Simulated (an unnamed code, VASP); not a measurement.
# Two plane-wave programs on Si2Ge

```
CELL_PARAMETERS angstrom
3.54906 0.04395 0.03462
0.07613 6.18753 -0.02432
0.09426 -0.03823 9.47107
ATOMIC_POSITIONS crystal
Si 0.00052 0.35019 0.70901
Si 0.44850 0.84211 0.72931
Si 0.97378 0.32335 0.41205
Si 0.55018 0.84116 0.43011
Si 0.50560 0.18639 0.28576
Si 0.00031 0.66255 0.25737
Si 0.50832 0.15278 0.59614
Si 0.01131 0.60550 0.57889
Ge 0.00531 0.32314 0.09728
Ge 0.49194 0.86056 0.10420
Ge 0.50507 0.17786 0.90166
Ge 0.99916 0.67440 0.89821
```

Change from the starting cell: cell x2, atoms moved at random (sigma 0.1 Å) and cell strained at random (1.5 %), then relaxed without symmetry.

Alike in both runs: task relaxation of cell and atoms; functional PBE; k mesh 6 × 4 × 2; occupations gaussian, width 0.2 eV; no spin polarisation.

|  | VASP | unnamed code |
| --- | --- | --- |
| version | VASP 6.6.1 | unnamed code |
| potentials or method | VASP PAW PBE potentials, release 64 (Si, Ge_d) | scalar-relativistic, plane waves, PAW |
| plane-wave cutoff (eV) | 500 | 420 |
| valence electrons in the cell | 88 | 88 |

```tsv
	VASP	unnamed code	unnamed code less VASP
gap on the k mesh at the Fermi level, each at its own relaxed structure (eV)	none	none	-
relaxed volume (Å³/atom)	17.81	17.82	+0.013
relaxed length of the cell vector where the two differ most in proportion (Å)	3.592	3.593	+0.0011
```

A gap of «none» marks a metal or a gap that the smearing closes.

How long it took:

- unnamed code: 154 s of wall time on 1 thread of an Intel Xeon 6975P-C (Granite Rapids), started by `dft run input.yaml --threads 1 --pin off --max-ram 2560MiB --backend cpu --events-out ev --progress --plain --runs-dir out`.

Each run was timed once on a shared host, so it is rough. The unnamed code's time covers its whole relaxation, of 11 steps. The unnamed code was a development build.
